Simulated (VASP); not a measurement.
# Ti (P6_3/mmc) in VASP: single point with revPBE

Aim: the single point of Ti with revPBE.

Program: VASP 6.6.1. These are calculated values, not measurements. Logs are shortened: lines on timing, memory, paths and dates and some standing lists are left out, and cuts for length are marked.

### 1 The cell of the first run

The structure is hexagonal, space group P6_3/mmc (No. 194). The conventional cell has a = 2.950 Å, b = 2.950 Å, c = 4.680 Å, α = 90.00°, β = 90.00°, γ = 120.00°. Within 3.8 Å of Ti (site symmetry -6m2) lie 12 Ti at 2.89 to 2.95 Å.

### 2 Single point, revPBE

File INCAR:

```
  PREC = Accurate
  ENCUT = 500
  EDIFF = 1E-6
  ISMEAR = -1
  SIGMA = 0.1
  LREAL = False
  LASPH = True
  NELM = 120
  ALGO = Normal
  ISIF = 2
  LWAVE = False
  LCHARG = False
  GGA = RE
  NBANDS = 19
  GGA_COMPAT = False
```

File KPOINTS:

```
regular mesh
0
Gamma
  9 9 5
```

File POSCAR:

```
Ti
1.0
    2.9500000000      0.0000000000      0.0000000000
   -1.4750000000      2.5547749400      0.0000000000
    0.0000000000      0.0000000000      4.6800000000
Ti
2
Direct
    0.3333333333      0.6666666667      0.2500000000
    0.6666666667      0.3333333333      0.7500000000
```

Potentials or basis: VASP PAW PBE potentials, release 64 (Ti_sv).

Command:

```sh
$ cat potpaw_PBE.64/Ti_sv/POTCAR > POTCAR
$ mpirun -np 1 vasp_std > vasp.out
```

OUTCAR:

```text
PREC = Accurate
   ENCUT = 500
   EDIFF = 1E-6
   ISMEAR = -1
   LREAL = False
   LASPH = True
   NELM = 120
   ISIF = 2
   GGA = RE

 ion  position               nearest neighbor table
   1  0.333  0.667  0.250-   2 2.89   2 2.89   2 2.89   2 2.89   2 2.89   2 2.89
   2  0.667  0.333  0.750-   1 2.89   1 2.89   1 2.89   1 2.89   1 2.89   1 2.89

  LATTYP: Found a hexagonal cell.
 ALAT       =     2.9500000000
 C/A-ratio  =     1.5864406780

  Lattice vectors:

 A1 = (   2.9500000000,   0.0000000000,   0.0000000000)
 A2 = (  -1.4750000000,   2.5547749400,   0.0000000000)
 A3 = (   0.0000000000,   0.0000000000,   4.6800000000)

Analysis of symmetry for initial positions (statically):
=====================================================================
 Subroutine PRICEL returns:
 Original cell was already a primitive cell.

 Routine SETGRP: Setting up the symmetry group for a
 hexagonal supercell.

 Subroutine GETGRP returns: Found 24 space group operations
 (whereof 12 operations were pure point group operations)
 out of a pool of 24 trial point group operations.

The static configuration has the point symmetry D_3d.
 The point group associated with its full space group is D_6h.

Analysis of symmetry for dynamics (positions and initial velocities):
=====================================================================
 Subroutine PRICEL returns:
 Original cell was already a primitive cell.

 Routine SETGRP: Setting up the symmetry group for a
 hexagonal supercell.

 Subroutine GETGRP returns: Found 24 space group operations
 (whereof 12 operations were pure point group operations)
 out of a pool of 24 trial point group operations.

The dynamic configuration has the point symmetry D_3d.
 The point group associated with its full space group is D_6h.

 Subroutine INISYM returns: Found 24 space group operations
 (whereof 12 operations are pure point group operations),
 and found     1 'primitive' translations

----------------------------------------------------------------------------------------

                                     Primitive cell

  volume of cell :      35.2712

  direct lattice vectors                    reciprocal lattice vectors
     2.950000000  0.000000000  0.000000000     0.338983051  0.195711956  0.000000000
    -1.475000000  2.554774940  0.000000000     0.000000000  0.391423911  0.000000000
     0.000000000  0.000000000  4.680000000     0.000000000  0.000000000  0.213675214

  length of vectors
     2.950000000  2.949999999  4.680000000     0.391423911  0.391423911  0.213675214

  position of ions in fractional coordinates (direct lattice)
     0.333333333  0.666666667  0.250000000
     0.666666667  0.333333333  0.750000000

  ion indices of the primitive-cell ions
   primitive index   ion index
                 1           1
                 2           2

----------------------------------------------------------------------------------------

 KPOINTS: regular mesh

Automatic generation of k-mesh.
 Grid dimensions read from file:
 generate k-points for:    9    9    5

 Generating k-lattice:

  Cartesian coordinates                     Fractional coordinates (reciprocal lattice)
     0.037664783  0.021745773  0.000000000     0.111111111  0.000000000  0.000000000
     0.000000000  0.043491546  0.000000000     0.000000000  0.111111111  0.000000000
     0.000000000  0.000000000  0.042735043     0.000000000  0.000000000  0.200000000

  Length of vectors
     0.043491546  0.043491546  0.042735043

  Shift w.r.t. Gamma in fractional coordinates (k-lattice)
     0.000000000  0.000000000  0.000000000

 Subroutine IBZKPT returns following result:
 ===========================================

 Found     36 irreducible k-points:

 Following reciprocal coordinates:
            Coordinates               Weight
  0.000000  0.000000  0.000000      1.000000
  0.111111 -0.000000  0.000000      6.000000
  0.222222 -0.000000  0.000000      6.000000
  0.333333 -0.000000  0.000000      6.000000
  0.444444 -0.000000  0.000000      6.000000
  0.111111  0.111111  0.000000      6.000000
[... 16 lines left out ...]
  0.333333  0.222222  0.200000     24.000000
  0.333333  0.333333  0.200000      4.000000
 [... further k-points ...]
   k-points           NKPTS =     36   k-points in BZ     NKDIM =     36   number of bands    NBANDS=     19
   number of dos      NEDOS =    301   number of ions     NIONS =      2
   total plane-waves  NPLWV =  20736
   dimension x,y,z NGX =    24 NGY =   24 NGZ =   36
   dimension x,y,z NGXF=    48 NGYF=   48 NGZF=   72
   ions per type =               2
   NGX,Y,Z   is equivalent  to a cutoff of  13.53, 13.53, 12.79 a.u.
   NGXF,Y,Z  is equivalent  to a cutoff of  27.05, 27.05, 25.58 a.u.
 SYSTEM =  unknown system
   PREC   = accura    normal or accurate (medium, high low for compatibility)
   ISTART =      0    job   : 0-new  1-cont  2-samecut
   ICHARG =      2    charge: 1-file 2-atom 10-const
   ISPIN  =      1    spin polarized calculation?
   LNONCOLLINEAR =      F non collinear calculations
   LSORBIT =      F    spin-orbit coupling
   LASPH  =      T    aspherical Exc in radial PAW
   ENCUT  =  500.0 eV  36.75 Ry    6.06 a.u.   5.38  5.38  8.53*2*pi/ulx,y,z
   NELM   =    120;   NELMIN=  2; NELMDL= -5     # of ELM steps
   EDIFF  = 0.1E-05   stopping-criterion for ELM
   LREAL  =      F    real-space projection
   EDIFFG = 0.1E-04   stopping-criterion for IOM
   NSW    =      0    number of steps for IOM
   IBRION =     -1    ionic relax: 0-MD 1-quasi-New 2-CG
   NFREE  =      0    steps in history (QN), initial steepest desc. (CG)
   ISIF   =      2    stress and relaxation
   ISYM   =      2    0-nonsym 1-usesym 2-fastsym
   POTIM  = 0.5000    time-step for ionic-motion
   TEBEG  =    0.0;   TEEND  =   0.0 temperature during run
   PSTRESS=    0.0 pullay stress
   NELECT =      24.0000    total number of electrons
   NUPDOWN=      -1.0000    fix difference up-down
   EMIN   =  10.00;   EMAX   =-10.00  energy-range for DOS
   EFERMI =   0.00;   METHOD = LEGACY
   ISMEAR =    -1;   SIGMA  =   0.10  broadening in eV -4-tet -1-fermi 0-gaus
   EFERMI_NEDOS =   21; number of points for ismear=-14 and -15
   IALGO  =     38    algorithm
   IMIX   =      4    mixing-type and parameters
     AMIX     =   0.40;   BMIX     =  1.00
     AMIX_MAG =   1.60;   BMIX_MAG =  1.00
  volume/ion in A,a.u.               =      17.64       119.01
  Fermi-wavevector in a.u.,A,eV,Ry     =   1.439920  2.721055 28.209912  2.073370
  Thomas-Fermi vector in A             =   2.558722
   LORBIT       =      0    0 simple, 1 ext, 2 COOP (PROOUT), +10 PAW based schemes
   GGA     = RE    functional components
   LHFCALC =     F    Hartree Fock is set to
   AEXX    =    0.0000 exact exchange contribution
   IVDW    =     0    specifies the selected vdW correction
   LEPSILON=     F    determine dielectric tensor
   LRPA    =     F    only Hartree local field effects (RPA)
 non-spin polarized calculation
  energy-cutoff  :      500.00
  volume of cell :       35.27
 maximum number of plane-waves:       929
 NGX is ok and might be reduce to    24

 number of electron      24.0000002 magnetization

 Free energy of the ion-electron system (eV)
  ---------------------------------------------------
  ext. energy  EPLUGINS =         0.00000000
  ---------------------------------------------------
  free energy    TOTEN  =       -15.07416026 eV

  energy without entropy =      -14.99781784  energy(sigma->0) =      -15.03598905

 E-fermi :   8.2396     XC(G=0): -11.3456

 val. band max:        8.2310680514   @ k =   0.0000   0.0000   0.4000
 cond. band min:       8.3224467015   @ k =   0.3333   0.2222   0.4000
 fundamental gap:      0.0913786501
 Fermi energy:         8.2396482368

 k-point     1 :       0.0000    0.0000    0.0000
  band No.  band energies     occupation
      1     -48.7207      2.00000
      2     -48.5943      2.00000
      3     -25.2354      2.00000
      4     -24.6299      2.00000
      5     -24.6299      2.00000
      6     -24.5677      2.00000
[... 11 lines left out ...]
     18       9.8819      0.00000
     19      11.3673      0.00000

 k-point     2 :       0.1111   -0.0000    0.0000
  band No.  band energies     occupation
      1     -48.7096      2.00000
      2     -48.5899      2.00000
      3     -25.2101      2.00000
      4     -24.6813      2.00000
      5     -24.6469      2.00000
      6     -24.5885      2.00000
[... 11 lines left out ...]
     18       9.7335      0.00000
     19      11.4583      0.00000

 k-point     3 :       0.2222   -0.0000    0.0000
  band No.  band energies     occupation
      1     -48.6803      2.00000
      2     -48.5798      2.00000
      3     -25.1406      2.00000
      4     -24.8131      2.00000
      5     -24.7192      2.00000
      6     -24.6881      2.00000
[... 11 lines left out ...]
     18      10.3036      0.00000
     19      11.6128      0.00000

 k-point     4 :       0.3333   -0.0000    0.0000
  band No.  band energies     occupation
      1     -48.6439      2.00000
      2     -48.5712      2.00000
      3     -25.0457      2.00000
      4     -24.9649      2.00000
      5     -24.8611      2.00000
      6     -24.7327      2.00000
[... 11 lines left out ...]
     18      11.0471      0.00000
     19      11.7192      0.00000

 k-point     5 :       0.4444   -0.0000    0.0000
  band No.  band energies     occupation
      1     -48.6159      2.00000
      2     -48.5698      2.00000
      3     -25.0643      2.00000
      4     -24.9616      2.00000
      5     -24.9505      2.00000
      6     -24.7609      2.00000
[... 11 lines left out ...]
     18      11.7657      0.00000
     19      12.0603      0.00000
[... 334 lines left out ...]
      2     -48.5743      2.00000
      3     -25.1082      2.00000
      4     -25.0077      2.00000
      5     -24.8693      2.00000
      6     -24.7651      2.00000
[... 11 lines left out ...]
     18      11.6796      0.00000
     19      12.5128      0.00000

 k-point    22 :       0.2222    0.2222    0.2000
  band No.  band energies     occupation
      1     -48.6206      2.00000
      2     -48.5748      2.00000
      3     -25.0485      2.00000
      4     -24.9723      2.00000
      5     -24.8385      2.00000
      6     -24.7996      2.00000
[... 11 lines left out ...]
     18      11.5151      0.00000
     19      12.1234      0.00000

 k-point    23 :       0.3333    0.2222    0.2000
  band No.  band energies     occupation
      1     -48.5979      2.00000
      2     -48.5749      2.00000
      3     -25.0501      2.00000
      4     -24.9902      2.00000
      5     -24.8898      2.00000
      6     -24.7947      2.00000
[... 11 lines left out ...]
     18      11.6599      0.00000
     19      13.1099      0.00000

 k-point    24 :       0.3333    0.3333    0.2000
  band No.  band energies     occupation
      1     -48.5824      2.00000
      2     -48.5824      2.00000
      3     -24.9802      2.00000
      4     -24.9802      2.00000
      5     -24.9725      2.00000
      6     -24.7988      2.00000
[... 11 lines left out ...]
     18      11.3110      0.00000
     19      14.6183      0.00000

 [... further k-points ...]

------------------------ aborting loop because EDIFF is reached ----------------------------------------

  FORCE on cell =-STRESS in cart. coord.  units (eV):
  Direction    XX          YY          ZZ          XY          YZ          ZX
  --------------------------------------------------------------------------------------
  -------------------------------------------------------------------------------------
  Total        0.1471642      0.1471642      0.0909938      0.0000000      0.0000000      0.0000000
  in kB        6.6848600      6.6848600      4.1333468      0.0000000      0.0000000      0.0000000
  external PRESSURE =       5.8343556 kB  Pullay stress =       0.0000000 kB

 VOLUME and BASIS-vectors are now :
 -----------------------------------------------------------------------------
  energy-cutoff  :      500.00
  volume of cell :       35.27
      direct lattice vectors                 reciprocal lattice vectors
     2.950000000  0.000000000  0.000000000     0.338983051  0.195711956  0.000000000
    -1.475000000  2.554774940  0.000000000     0.000000000  0.391423911  0.000000000
     0.000000000  0.000000000  4.680000000     0.000000000  0.000000000  0.213675214

 POSITION                                       TOTAL-FORCE (eV/Angst)
 -----------------------------------------------------------------------------------
     -0.00000      1.70318      1.17000         0.000000     -0.000000      0.000000
      1.47500      0.85159      3.51000        -0.000000      0.000000      0.000000
 -----------------------------------------------------------------------------------
    total drift:                                0.000000     -0.000000      0.000000

  FREE ENERGIE OF THE ION-ELECTRON SYSTEM (eV)
  ---------------------------------------------------
  free  energy   TOTEN  =       -15.0741602581 eV

  energy  without entropy=      -14.9978178449  energy(sigma->0) =      -15.03598905
```

It took 14 s on 1 thread of Intel Xeon 8481C, shared host; peak memory 0.16 GiB.

Results:

```
Free energy            : -15.0742 eV
Pressure               : 0.6 GPa
Band gap on the k mesh : zero (bands 12 and 13 overlap by 1.04 eV)
```

Caveat: the PAW data sets were made with another functional, which shifts forces and pressure a little.

The gap in the log of VASP goes by the Fermi energy; the results here count the filled bands.